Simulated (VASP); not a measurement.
# LiNbO3 (P-1) in VASP: a series of runs

LiNbO3 is run at these levels: LDA; tasks: single point.

Program: VASP 6.6.1. These are calculated values, not measurements. Logs are shortened: lines on timing, memory, paths and dates and some standing lists are left out, and cuts for length are marked.

## Step 1: The cell of the first run

The typed cell holds 10 atoms: a = 5.569 Å, b = 5.417 Å, c = 5.493 Å, α = 56.28°, β = 55.44°, γ = 55.85°.

## Step 2: Single point, LDA (strain +0.0350 x Voigt [0, 0, 0, 0, 1, 0])

File INCAR:

```
SYSTEM = LiNbO3
  PREC = Accurate
  ENCUT = 520
  EDIFF = 1E-7
  ISMEAR = 0
  SIGMA = 0.05
  LREAL = .FALSE.
  LASPH = .TRUE.
  NELM = 100
  ALGO = Normal
  ISIF = 2
  LWAVE = .FALSE.
  LCHARG = .FALSE.
  GGA = CA
  NBANDS = 45
```

File KPOINTS:

```
Automatic mesh
0
G
  6 6 6
  0 0 0
```

File POSCAR:

```
LiNbO3
1.0
    2.6536875227      1.4854305313      4.6648173701
   -2.4919947800      1.4854305313      4.5747679299
    0.0808463714     -2.9708610626      4.6197926500
Li Nb O
2 2 6
Direct
    0.3567148649      0.3567148649      0.3567148649
    0.6432851351      0.6432851351      0.6432851351
    0.1441165908      0.1441165908      0.1441165908
    0.8558834092      0.8558834092      0.8558834092
    0.5602157378      0.9564037177      0.2200141155
    0.2200141155      0.5602157378      0.9564037177
    0.9564037177      0.2200141155      0.5602157378
    0.4397842622      0.0435962823      0.7799858845
    0.7799858845      0.4397842622      0.0435962823
    0.0435962823      0.7799858845      0.4397842622
```

Potentials or basis: VASP PAW LDA potentials, release 64 (Li_sv, Nb_sv, O).

Started as:

```bash
$ cat potpaw_LDA.64/Li_sv/POTCAR potpaw_LDA.64/Nb_sv/POTCAR potpaw_LDA.64/O/POTCAR > POTCAR
$ mpirun -np 1 vasp_std > vasp.out
```

OUTCAR:

```text
SYSTEM = LiNbO3
   PREC = Accurate
   ENCUT = 520
   EDIFF = 1E-7
   ISMEAR = 0
   LREAL = .FALSE.
   LASPH = .TRUE.
   NELM = 100
   ISIF = 2
   GGA = CA

 ion  position               nearest neighbor table
   1  0.357  0.357  0.357-  10 2.07   9 2.11   8 2.11   5 2.15   7 2.21   6 2.21
   2  0.643  0.643  0.643-   7 2.07   6 2.11   5 2.11   8 2.15  10 2.21   9 2.21
   3  0.144  0.144  0.144-   8 1.86  10 1.87   9 1.90   6 2.08   7 2.08   5 2.13   4 3.02   4 3.04

   4  0.856  0.856  0.856-   5 1.86   7 1.87   6 1.90   9 2.08  10 2.08   8 2.13   3 3.02   3 3.04

   5  0.560  0.956  0.220-   4 1.86   2 2.11   3 2.13   1 2.15
   6  0.220  0.560  0.956-   4 1.90   3 2.08   2 2.11   1 2.21
   7  0.956  0.220  0.560-   4 1.87   2 2.07   3 2.08   1 2.21
   8  0.440  0.044  0.780-   3 1.86   1 2.11   4 2.13   2 2.15
   9  0.780  0.440  0.044-   3 1.90   4 2.08   1 2.11   2 2.21
  10  0.044  0.780  0.440-   3 1.87   1 2.07   4 2.08   2 2.21

  LATTYP: Found a triclinic cell.
 ALAT       =     5.1458792821
 B/A-ratio  =     1.0000000000
 C/A-ratio  =     1.0527076639
 COS(alpha) =     0.0148509771
 COS(beta)  =     0.4600783303
 COS(gamma) =     0.4998851650

  Lattice vectors:

 A1 = (   2.5728411514,  -4.4562915939,   0.0450247201)
 A2 = (  -2.5728411513,  -4.4562915939,  -0.0450247201)
 A3 = (   2.4919947800,  -1.4854305313,  -4.5747679299)

Analysis of symmetry for initial positions (statically):
=====================================================================
 Subroutine PRICEL returns:
 Original cell was already a primitive cell.

 Routine SETGRP: Setting up the symmetry group for a
 triclinic supercell.

 Subroutine GETGRP returns: Found  2 space group operations
 (whereof  2 operations were pure point group operations)
 out of a pool of  2 trial point group operations.

The static configuration has the point symmetry S_2 .

Analysis of symmetry for dynamics (positions and initial velocities):
=====================================================================
 Subroutine PRICEL returns:
 Original cell was already a primitive cell.

 Routine SETGRP: Setting up the symmetry group for a
 triclinic supercell.

 Subroutine GETGRP returns: Found  2 space group operations
 (whereof  2 operations were pure point group operations)
 out of a pool of  2 trial point group operations.

The dynamic configuration has the point symmetry S_2 .

 Subroutine INISYM returns: Found  2 space group operations
[... 122 lines left out ...]
   TEBEG  =    0.0;   TEEND  =   0.0 temperature during run
   PSTRESS=    0.0 pullay stress
   NELECT =      68.0000    total number of electrons
   NUPDOWN=      -1.0000    fix difference up-down
   EMIN   =  10.00;   EMAX   =-10.00  energy-range for DOS
   EFERMI =   0.00;   METHOD = LEGACY
   ISMEAR =     0;   SIGMA  =   0.05  broadening in eV -4-tet -1-fermi 0-gaus
   EFERMI_NEDOS =   21; number of points for ismear=-14 and -15
   IALGO  =     38    algorithm
   IMIX   =      4    mixing-type and parameters
     AMIX     =   0.40;   BMIX     =  1.00
     AMIX_MAG =   1.60;   BMIX_MAG =  1.00
  volume/ion in A,a.u.               =      10.59        71.47
  Fermi-wavevector in a.u.,A,eV,Ry     =   1.412350  2.668955 27.139999  1.994734
  Thomas-Fermi vector in A             =   2.534108
   LORBIT       =      0    0 simple, 1 ext, 2 COOP (PROOUT), +10 PAW based schemes
   GGA     = CA    functional components
   LHFCALC =     F    Hartree Fock is set to
   AEXX    =    0.0000 exact exchange contribution
   IVDW    =     0    specifies the selected vdW correction
   LEPSILON=     F    determine dielectric tensor
   LRPA    =     F    only Hartree local field effects (RPA)
 non-spin polarized calculation
 Gauss-broadening in eV      SIGMA  =   0.05
  energy-cutoff  :      520.00
  volume of cell :      105.90
 maximum number of plane-waves:      2878
 NGX is ok and might be reduce to    42
   NGX = 21   NGY = 21   NGZ = 21

 number of electron      68.0000002 magnetization

 Free energy of the ion-electron system (eV)
  ---------------------------------------------------
  ext. energy  EPLUGINS =         0.00000000
  ---------------------------------------------------
  free energy    TOTEN  =       -87.13520207 eV

  energy without entropy =      -87.13520207  energy(sigma->0) =      -87.13520207

 E-fermi :   3.5177     XC(G=0): -11.3032

 val. band max:        3.2017189163   @ k =  -0.1667   0.3333   0.3333
 cond. band min:       7.0335804140   @ k =   0.0000   0.1667   0.5000
 fundamental gap:      3.8318614977
 Fermi energy:         3.5176845411

 k-point     1 :       0.0000    0.0000    0.0000
  band No.  band energies     occupation
      1     -50.4321      2.00000
      2     -50.3288      2.00000
      3     -38.0042      2.00000
      4     -37.9898      2.00000
      5     -27.2171      2.00000
      6     -27.1492      2.00000
[... 1141 lines left out ...]
     44      12.4491      0.00000
     45      13.0296      0.00000

 [... further k-points ...]

------------------------ aborting loop because EDIFF is reached ----------------------------------------

  FORCE on cell =-STRESS in cart. coord.  units (eV):
  Direction    XX          YY          ZZ          XY          YZ          ZX
  --------------------------------------------------------------------------------------
  -------------------------------------------------------------------------------------
  Total       -0.7366071      1.4925385      0.1986772     -0.1104603     -0.0107263     -2.5204359
  in kB      -11.1439829     22.5803200      3.0057480     -1.6711316     -0.1622755    -38.1311764
  external PRESSURE =       4.8140284 kB  Pullay stress =       0.0000000 kB

 VOLUME and BASIS-vectors are now :
 -----------------------------------------------------------------------------
  energy-cutoff  :      520.00
  volume of cell :      105.90
      direct lattice vectors                 reciprocal lattice vectors
     2.653687523  1.485430531  4.664817370     0.193134152  0.112200916  0.068773463
    -2.491994780  1.485430531  4.574767930    -0.195660292  0.112200916  0.075577366
     0.080846371 -2.970861063  4.619792650    -0.001263070 -0.224401833  0.072175414

 POSITION                                       TOTAL-FORCE (eV/Angst)
 -----------------------------------------------------------------------------------
      0.08652      0.00000      4.94385         0.046044      0.004819     -0.002536
      0.15602      0.00000      8.91553        -0.046044     -0.004819      0.002536
      0.03495      0.00000      1.99737        -0.415026      0.247271      0.017535
      0.20759      0.00000     11.86201         0.415026     -0.247271     -0.017535
     -0.87893      1.59920      8.00505        -0.328398     -0.209375     -0.020496
     -0.73488     -1.68237      8.00757        -0.471676      0.079720     -0.150924
      2.03501      0.08316      8.05604        -0.251518      0.186831      0.310828
      1.12147     -1.59920      5.85433         0.328398      0.209375      0.020496
      0.97742      1.68237      5.85181         0.471676     -0.079720      0.150924
     -1.79247     -0.08316      5.80334         0.251518     -0.186831     -0.310828
 -----------------------------------------------------------------------------------
    total drift:                               -0.000000     -0.000000      0.000000

  FREE ENERGIE OF THE ION-ELECTRON SYSTEM (eV)
  ---------------------------------------------------
  free  energy   TOTEN  =       -87.1352020743 eV

  energy  without entropy=      -87.1352020743  energy(sigma->0) =      -87.13520207
```

OSZICAR:

```text
N       E                     dE             d eps       ncg     rms          rms(c)
DAV:   1     0.774370388713E+03    0.77437E+03   -0.36448E+04 10088   0.160E+03
DAV:   2    -0.275156547470E+02   -0.80189E+03   -0.77171E+03 13216   0.586E+02
DAV:   3    -0.990523034671E+02   -0.71537E+02   -0.71065E+02 16584   0.159E+02
DAV:   4    -0.104178446227E+03   -0.51261E+01   -0.51118E+01 18656   0.332E+01
DAV:   5    -0.104532182514E+03   -0.35374E+00   -0.35362E+00 15040   0.723E+00    0.273E+01
DAV:   6    -0.875885451965E+02    0.16944E+02   -0.75410E+01 15112   0.549E+01    0.991E+00
DAV:   7    -0.872390785056E+02    0.34947E+00   -0.91471E+00 17088   0.187E+01    0.602E+00
DAV:   8    -0.871418923642E+02    0.97186E-01   -0.78141E-01 16392   0.612E+00    0.168E+00
DAV:   9    -0.871346049423E+02    0.72874E-02   -0.11380E-01 16968   0.249E+00    0.801E-01
DAV:  10    -0.871351718747E+02   -0.56693E-03   -0.20717E-02 12376   0.869E-01    0.918E-02
DAV:  11    -0.871351893614E+02   -0.17487E-04   -0.16940E-03 17144   0.282E-01    0.487E-02
DAV:  12    -0.871351998661E+02   -0.10505E-04   -0.13939E-04 15736   0.889E-02    0.155E-02
DAV:  13    -0.871352017069E+02   -0.18408E-05   -0.21369E-05 17971   0.300E-02    0.104E-02
DAV:  14    -0.871352024632E+02   -0.75627E-06   -0.38584E-06 14896   0.160E-02    0.400E-03
DAV:  15    -0.871352021227E+02    0.34050E-06   -0.11469E-06 14123   0.771E-03    0.147E-03
DAV:  16    -0.871352020743E+02    0.48380E-07   -0.14114E-07  6944   0.362E-03
   1 F= -.87135202E+02 E0= -.87135202E+02  d E =-.118608E-20
```

Run time: 12 min. Hardware: 1 thread of Intel Xeon Platinum 8375C at 2.90GHz (Ice Lake), shared host; peak memory 0.5 GiB.

What came out:

```yaml
Free_energy: -87.1352 eV
Largest_force: 0.502 eV/Å
Band_gap_on_the_k_mesh: 3.83 eV (least direct gap 3.87 eV)
```

Forces in eV/Å, atoms in the order of the input:
```
Li   0.046  0.005 -0.003
Li  -0.046 -0.005  0.003
Nb  -0.415  0.247  0.018
Nb   0.415 -0.247 -0.018
O   -0.328 -0.209 -0.020
O   -0.472  0.080 -0.151
O   -0.252  0.187  0.311
O    0.328  0.209  0.020
O    0.472 -0.080  0.151
O    0.252 -0.187 -0.311
```

Caveat: the cell differs from its parent crystal (strain +0.0350 x Voigt [0, 0, 0, 0, 1, 0]); the cutoff is under 1.25 times the usual one of these potentials, so pressure, stress and relaxed cells hold a basis-set (Pulay) error. A k mesh can miss the band edges.

## Step 3: Single point, LDA (strain -0.0300 x Voigt [0, 0, 0, 0, 1, 0])

File INCAR:

```
SYSTEM = LiNbO3
ALGO     = Normal         ! electronic algorithm
EDIFF    = 1E-6           ! SCF threshold, eV
ENCUT    = 520            ! plane-wave cutoff, eV
GGA      = CA             ! functional
ISIF     = 2              ! what is computed and relaxed
ISMEAR   = 0              ! smearing method
LASPH    = .TRUE.         ! aspherical terms in the spheres
LCHARG   = .FALSE.        ! write CHGCAR
LREAL    = .FALSE.        ! projectors in reciprocal space
LWAVE    = .FALSE.        ! write WAVECAR
NBANDS   = 45             ! bands
NELM     = 100            ! most SCF steps
PREC     = Accurate       ! precision mode
SIGMA    = 0.05           ! smearing width, eV
```

File KPOINTS:

```
k-points
0
G
  6 6 6
  0 0 0
```

POSCAR, as its differences from that of step 2:

```diff
@@ -2,5 +2,5 @@
 1.0
-    2.6536875227      1.4854305313      4.6648173701
-   -2.4919947800      1.4854305313      4.5747679299
-    0.0808463714     -2.9708610626      4.6197926500
+    2.5035442616      1.4854305313      4.5812000327
+   -2.6421380411      1.4854305313      4.6583852673
+   -0.0692968897     -2.9708610626      4.6197926500
 Li Nb O
```

Potentials or basis: VASP PAW LDA potentials, release 64 (Li_sv, Nb_sv, O).

Started as:

```bash
$ cat potpaw_LDA.64/Li_sv/POTCAR potpaw_LDA.64/Nb_sv/POTCAR potpaw_LDA.64/O/POTCAR > POTCAR
$ mpirun -np 1 vasp_std > vasp.out
```

It took 9.1 min on 1 thread of Intel Xeon Platinum 8259CL at 2.50GHz (Skylake/Cascade Lake), shared host; peak memory 0.5 GiB.

The run converged. Its results:

```
Free energy            : -87.1460 eV
Largest force          : 0.571 eV/Å
Band gap on the k mesh : 3.84 eV (least direct gap 3.87 eV)
```

Forces in eV/Å, atoms in the order of the input:
```
Li  -0.038 -0.008 -0.003
Li   0.038  0.008  0.003
Nb   0.384 -0.234  0.021
Nb  -0.384  0.234 -0.021
O    0.264  0.099  0.115
O    0.528 -0.063  0.208
O    0.160 -0.090 -0.196
O   -0.264 -0.099 -0.115
O   -0.528  0.063 -0.208
O   -0.160  0.090  0.196
```

Levels at points of the mesh, in eV from the valence-band top:
| k point | band 31 | band 32 | band 33 | band 34 | band 35 | band 36 | band 37 | band 38 |
| --- | --- | --- | --- | --- | --- | --- | --- | --- |
| (0.00, 0.00, 0.00) | -0.50 | -0.38 | -0.25 | -0.24 | 4.35 | 4.72 | 4.79 | 4.91 |
| (0.50, 0.00, 0.00) | -0.36 | -0.28 | -0.21 | -0.16 | 3.95 | 3.98 | 4.68 | 4.98 |
| (0.00, 0.50, 0.00) | -0.44 | -0.31 | -0.19 | -0.15 | 3.97 | 4.00 | 4.79 | 4.91 |
| (0.50, 0.50, 0.00) | -0.42 | -0.34 | -0.29 | -0.10 | 3.86 | 4.52 | 4.74 | 4.97 |
| (0.00, 0.00, 0.50) | -0.47 | -0.33 | -0.16 | -0.15 | 3.85 | 4.13 | 4.78 | 4.96 |
| (0.50, 0.00, 0.50) | -0.47 | -0.37 | -0.23 | -0.07 | 3.97 | 4.36 | 4.77 | 4.93 |
| (0.00, 0.50, 0.50) | -0.41 | -0.36 | -0.25 | -0.12 | 3.98 | 4.42 | 4.70 | 4.91 |
| (0.50, 0.50, 0.50) | -0.41 | -0.41 | -0.39 | -0.31 | 4.32 | 4.82 | 4.91 | 5.11 |

Caveat: the cell differs from its parent crystal (strain -0.0300 x Voigt [0, 0, 0, 0, 1, 0]); the cutoff is under 1.25 times the usual one of these potentials, so pressure, stress and relaxed cells hold a basis-set (Pulay) error.
